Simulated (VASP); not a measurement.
Input of a VASP 6.6.1 run:

File INCAR:

```
SYSTEM = K3ErC2
  PREC = Accurate
  ENCUT = 600
  EDIFF = 1E-6
  ISMEAR = 0
  SIGMA = 0.1
  LREAL = .FALSE.
  LASPH = .TRUE.
  NELM = 200
  ALGO = Normal
  ISIF = 2
  LWAVE = .FALSE.
  LCHARG = .FALSE.
  GGA = PE
  NBANDS = 31
  GGA_COMPAT = .FALSE.
  LMAXMIX = 6
```

File KPOINTS:

```
Automatic mesh
0
G
  6 6 2
  0 0 0
```

File POSCAR:

```
K3ErC2
1.0
    3.9215534714      0.0000000000      0.0000000000
   -1.9607767357      3.3961649285      0.0000000000
    0.0000000000      0.0000000000     14.5343397415
K Er C
3 1 2
Direct
    0.3333333333      0.6666666667      0.7979003109
    0.6666666667      0.3333333333      0.2020996891
    0.0000000000      0.0000000000      0.5000000000
    0.0000000000      0.0000000000      0.0000000000
    0.3333333333      0.6666666667      0.0669868255
    0.6666666667      0.3333333333      0.9330131745
```

Potentials or basis: VASP PAW PBE potentials, release 64 (K_sv, Er_3, C), 4f in core.

Run with:

```console
$ cat potpaw_PBE.64/K_sv/POTCAR potpaw_PBE.64/Er_3/POTCAR potpaw_PBE.64/C/POTCAR > POTCAR
$ mpirun -np 1 vasp_std > vasp.out
```

**Question.** Predict the pressure.

**Answer.** 0.1 GPa.

**Question.** What does it give for the band gap on the k mesh?

**Answer.** Zero (bands 22 and 23 overlap by 0.67 eV).

Forces on the atoms (eV/Å):
```
K    0.000  0.000  0.003
K    0.000  0.000 -0.003
K    0.000  0.000  0.000
Er   0.000  0.000  0.000
C    0.000  0.000  0.004
C    0.000  0.000 -0.004
```

Caveat: spin-orbit coupling is left out, which moves the levels of the heavy elements; the 4f electrons are frozen in the core, so they carry no moment and show no levels. Spin polarisation is off, so any magnetic state and its effect on volume and gap are missing.

Timing: the PBE single point behind this (6 atoms in its input) took 3.1 min of wall time on one MPI rank of Intel Xeon Platinum 8488C (Sapphire Rapids). The host was shared with other jobs.
